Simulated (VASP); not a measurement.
# ZnCu (Pm-3m) in VASP: single point with PBE

Aim: the single point of ZnCu with PBE.

Program: VASP 6.6.1. These are calculated values, not measurements. Logs are shortened: lines on timing, memory, paths and dates and some standing lists are left out, and cuts for length are marked.

### 1 The cell of the first run

It takes space group Pm-3m (No. 221, cubic). Conventional cell: a = 2.965 Å, b = 2.965 Å, c = 2.965 Å, α = 90.00°, β = 90.00°, γ = 90.00°. Zn (site symmetry m-3m) has 8 Cu at 2.57 Å and 6 Zn at 2.97 Å within 3.4 Å. Within 3.4 Å of Cu (site symmetry m-3m) lie 8 Zn at 2.57 Å and 6 Cu at 2.97 Å.

### 2 Single point, PBE, non-collinear spin, zero start, spin-orbit coupling

POSCAR

```
ZnCu
1.0
    2.9652259791      0.0000000000      0.0000000000
    0.0000000000      2.9652259791      0.0000000000
    0.0000000000      0.0000000000      2.9652259791
Zn Cu
1 1
Direct
    0.5000000000      0.5000000000      0.5000000000
    0.0000000000      0.0000000000      0.0000000000
```

INCAR.step1

```
SYSTEM = ZnCu
ALGO = Fast ; EDIFF = 1E-6
ENCUT = 520 ; GGA = PE
GGA_COMPAT = .FALSE. ; ISIF = 2
ISMEAR = 0 ; LASPH = .TRUE.
LCHARG = .TRUE. ; LMAXMIX = 4
LORBMOM = .TRUE. ; LREAL = .FALSE.
LSORBIT = .TRUE. ; LWAVE = .FALSE.
MAGMOM = 0 0 0 0 0 0 ; NBANDS = 35
NELM = 150 ; PREC = Accurate
SIGMA = 0.05
```

KPOINTS.step1

```
k-points
0
G
  12 12 12
  0 0 0
```

INCAR.step2

```
SYSTEM = ZnCu
ALGO = Fast ; EDIFF = 1E-6
ENCUT = 520 ; GGA = PE
GGA_COMPAT = .FALSE. ; ICHARG = 11
ISIF = 2 ; ISMEAR = -5
LASPH = .TRUE. ; LCHARG = .FALSE.
LMAXMIX = 4 ; LORBIT = 10
LORBMOM = .TRUE. ; LREAL = .FALSE.
LSORBIT = .TRUE. ; LWAVE = .FALSE.
MAGMOM = 0 0 0 0 0 0 ; NBANDS = 35
NEDOS = 2001 ; NELM = 150
PREC = Accurate ; SIGMA = 0.05
```

KPOINTS.step2

```
k-points
0
G
  18 18 18
  0 0 0
```

Potentials or basis: VASP PAW PBE potentials, release 64 (Zn, Cu).

Command:

```
cat potpaw_PBE.64/Zn/POTCAR potpaw_PBE.64/Cu/POTCAR > POTCAR
cp INCAR.step1 INCAR
cp KPOINTS.step1 KPOINTS
mpirun -np 1 vasp_ncl > vasp.out
cp INCAR.step2 INCAR
cp KPOINTS.step2 KPOINTS
mpirun -np 1 vasp_ncl > vasp.out
```

OUTCAR:

```text
SYSTEM = ZnCu
   EDIFF = 1E-6
   ENCUT = 520
   GGA = PE
   ICHARG = 11
   ISIF = 2
   ISMEAR = -5
   LASPH = .TRUE.
   LORBIT = 10
   LREAL = .FALSE.
   LSORBIT = .TRUE.
   NELM = 150
   PREC = Accurate

 ion  position               nearest neighbor table
   1  0.500  0.500  0.500-   2 2.57   2 2.57   2 2.57   2 2.57   2 2.57   2 2.57   2 2.57   2 2.57

   2  0.000  0.000  0.000-   1 2.57   1 2.57   1 2.57   1 2.57   1 2.57   1 2.57   1 2.57   1 2.57

  LATTYP: Found a simple cubic cell.
 ALAT       =     2.9652259791

  Lattice vectors:

 A1 = (   2.9652259791,   0.0000000000,   0.0000000000)
 A2 = (   0.0000000000,   2.9652259791,   0.0000000000)
 A3 = (   0.0000000000,   0.0000000000,   2.9652259791)

Analysis of symmetry for initial positions (statically):
=====================================================================
 Subroutine PRICEL returns:
 Original cell was already a primitive cell.

 Routine SETGRP: Setting up the symmetry group for a
 simple cubic supercell.

 Subroutine GETGRP returns: Found 48 space group operations
 (whereof 48 operations were pure point group operations)
 out of a pool of 48 trial point group operations.

The static configuration has the point symmetry O_h .

Analysis of symmetry for dynamics (positions and initial velocities):
=====================================================================
 Subroutine PRICEL returns:
 Original cell was already a primitive cell.

 Routine SETGRP: Setting up the symmetry group for a
 simple cubic supercell.

 Subroutine GETGRP returns: Found 48 space group operations
 (whereof 48 operations were pure point group operations)
 out of a pool of 48 trial point group operations.

The dynamic configuration has the point symmetry O_h .

Analysis of structural, dynamic, and magnetic symmetry:
=====================================================================
 Subroutine PRICEL returns:
 Original cell was already a primitive cell.

 Routine SETGRP: Setting up the symmetry group for a
 simple cubic supercell.

 Subroutine GETGRP returns: Found 48 space group operations
 (whereof 48 operations were pure point group operations)
 out of a pool of 48 trial point group operations.

The overall configuration has the point symmetry O_h .

 Subroutine INISYM returns: Found 48 space group operations
 (whereof 48 operations are pure point group operations),
 and found     1 'primitive' translations
[... 1087 lines left out ...]
      1.48261      1.48261      1.48261         0.000000      0.000000      0.000000
      0.00000      0.00000      0.00000         0.000000      0.000000      0.000000
 -----------------------------------------------------------------------------------
    total drift:                                0.000000     -0.000000     -0.000000

  FREE ENERGIE OF THE ION-ELECTRON SYSTEM (eV)
  ---------------------------------------------------
  free  energy   TOTEN  =        -5.0238659026 eV

  energy  without entropy=       -5.0238659026  energy(sigma->0) =       -5.02386590

 orbital moment (x)

 # of ion     p       d       tot
 ----------------------------------------
  1         0.000  -0.000  -0.000
  2         0.000   0.000   0.000
 ----------------------------------------
            0.000  -0.000  -0.000

 orbital moment (y)

 # of ion     p       d       tot
 ----------------------------------------
  1         0.000   0.000   0.000
  2        -0.000   0.000   0.000
 ----------------------------------------
           -0.000   0.000   0.000

 orbital moment (z)

 # of ion     p       d       tot
 ----------------------------------------
  1         0.000   0.000   0.000
  2         0.000   0.000   0.000
 ----------------------------------------
            0.000   0.000   0.000

 Spin-Orbit-Coupling matrix elements

 Ion:    1  E_soc:     -0.0092319
 l=   1
     0.0000000    -0.0004539    -0.0004539
    -0.0004539     0.0000000    -0.0004539
    -0.0004539    -0.0004539     0.0000000
 l=   2
     0.0000000    -0.0002330     0.0000000    -0.0002330    -0.0008517
    -0.0002330     0.0000000    -0.0006388    -0.0002330    -0.0002129
     0.0000000    -0.0006388     0.0000000    -0.0006388     0.0000000
    -0.0002330    -0.0002330    -0.0006388     0.0000000    -0.0002129
    -0.0008517    -0.0002129     0.0000000    -0.0002129     0.0000000
 l=   3
     0.0000000     0.0000000     0.0000000     0.0000000     0.0000000     0.0000000     0.0000000
     0.0000000     0.0000000     0.0000000     0.0000000     0.0000000     0.0000000     0.0000000
     0.0000000     0.0000000     0.0000000     0.0000000     0.0000000     0.0000000     0.0000000
     0.0000000     0.0000000     0.0000000     0.0000000     0.0000000     0.0000000     0.0000000
     0.0000000     0.0000000     0.0000000     0.0000000     0.0000000     0.0000000     0.0000000
     0.0000000     0.0000000     0.0000000     0.0000000     0.0000000     0.0000000     0.0000000
     0.0000000     0.0000000     0.0000000     0.0000000     0.0000000     0.0000000     0.0000000

 Ion:    2  E_soc:     -0.0122014
 l=   1
     0.0000000    -0.0002901    -0.0002901
    -0.0002901     0.0000000    -0.0002901
    -0.0002901    -0.0002901     0.0000000
 l=   2
     0.0000000    -0.0003479     0.0000000    -0.0003479    -0.0013956
    -0.0003479     0.0000000    -0.0010467    -0.0003479    -0.0003489
     0.0000000    -0.0010467     0.0000000    -0.0010467     0.0000000
    -0.0003479    -0.0003479    -0.0010467     0.0000000    -0.0003489
    -0.0013956    -0.0003489     0.0000000    -0.0003489     0.0000000
 l=   3
     0.0000000     0.0000000     0.0000000     0.0000000     0.0000000     0.0000000     0.0000000
     0.0000000     0.0000000     0.0000000     0.0000000     0.0000000     0.0000000     0.0000000
     0.0000000     0.0000000     0.0000000     0.0000000     0.0000000     0.0000000     0.0000000
     0.0000000     0.0000000     0.0000000     0.0000000     0.0000000     0.0000000     0.0000000
     0.0000000     0.0000000     0.0000000     0.0000000     0.0000000     0.0000000     0.0000000
     0.0000000     0.0000000     0.0000000     0.0000000     0.0000000     0.0000000     0.0000000
     0.0000000     0.0000000     0.0000000     0.0000000     0.0000000     0.0000000     0.0000000

 total charge

# of ion       s       p       d       tot
------------------------------------------
    1        0.577   0.506   9.735  10.818
    2        0.421   0.368   9.177   9.967
--------------------------------------------------
tot          0.998   0.875  18.912  20.785

 magnetization (x)

# of ion       s       p       d       tot
------------------------------------------
    1        0.000   0.000  -0.000  -0.000
    2       -0.000   0.000  -0.000  -0.000
--------------------------------------------------
tot         -0.000   0.000  -0.000  -0.000

 magnetization (y)

# of ion       s       p       d       tot
------------------------------------------
    1       -0.000   0.000  -0.000  -0.000
    2        0.000   0.000  -0.000   0.000
--------------------------------------------------
tot          0.000   0.000  -0.000   0.000

 magnetization (z)

# of ion       s       p       d       tot
------------------------------------------
    1       -0.000  -0.000   0.000   0.000
    2        0.000   0.000  -0.000   0.000
--------------------------------------------------
tot          0.000   0.000   0.000   0.000
```

OSZICAR.step1:

```text
N       E                     dE             d eps       ncg     rms          rms(c)
DAV:   1     0.162947459250E+03    0.16295E+03   -0.10450E+04  6256   0.225E+03
DAV:   2     0.104597716950E+02   -0.15249E+03   -0.14326E+03  5883   0.384E+02
DAV:   3    -0.576215710308E+01   -0.16222E+02   -0.15403E+02  6323   0.141E+02
DAV:   4    -0.608186727547E+01   -0.31971E+00   -0.31895E+00  6957   0.226E+01
DAV:   5    -0.608665350520E+01   -0.47862E-02   -0.47858E-02  6897   0.272E+00    0.940E+00
RMM:   6    -0.597116714043E+01    0.11549E+00   -0.91206E+00  6727   0.489E+01    0.664E+00
RMM:   7    -0.502877689994E+01    0.94239E+00   -0.23427E+00  6588   0.244E+01    0.234E+00
RMM:   8    -0.502600971406E+01    0.27672E-02   -0.25870E-02  6839   0.263E+00    0.106E+00
RMM:   9    -0.502204040508E+01    0.39693E-02   -0.11350E-02  6806   0.173E+00    0.257E-01
RMM:  10    -0.502116416827E+01    0.87624E-03   -0.58029E-03  7001   0.101E+00    0.789E-02
RMM:  11    -0.502126316507E+01   -0.98997E-04   -0.12116E-03  7601   0.390E-01    0.274E-02
RMM:  12    -0.502128278537E+01   -0.19620E-04   -0.21450E-04  7740   0.151E-01    0.304E-02
RMM:  13    -0.502133509524E+01   -0.52310E-04   -0.27166E-04  7028   0.264E-01    0.595E-02
RMM:  14    -0.502128458575E+01    0.50509E-04   -0.10256E-04  7038   0.149E-01    0.308E-03
RMM:  15    -0.502128630833E+01   -0.17226E-05   -0.17696E-05  7224   0.358E-02    0.149E-03
RMM:  16    -0.502128648295E+01   -0.17463E-06   -0.24762E-06  5737   0.170E-02
   1 F= -.50212865E+01 E0= -.50208952E+01  d E =-.782514E-03  mag=    -0.0000    -0.0000     0.0000
```

It took 3.1 min on 1 thread of Intel Xeon 6975P-C (Granite Rapids), shared host; peak memory 0.4 GiB.

Results:

```yaml
Net_moment: 0.00 μB per cell
Valence_electrons_inside_the_program's_atomic_spheres: Zn 10.82; Cu 9.97
```

Moments on the atoms (μB; x, y, z):
```
Zn  0.00 0.00 0.00
Cu  0.00 0.00 0.00
```
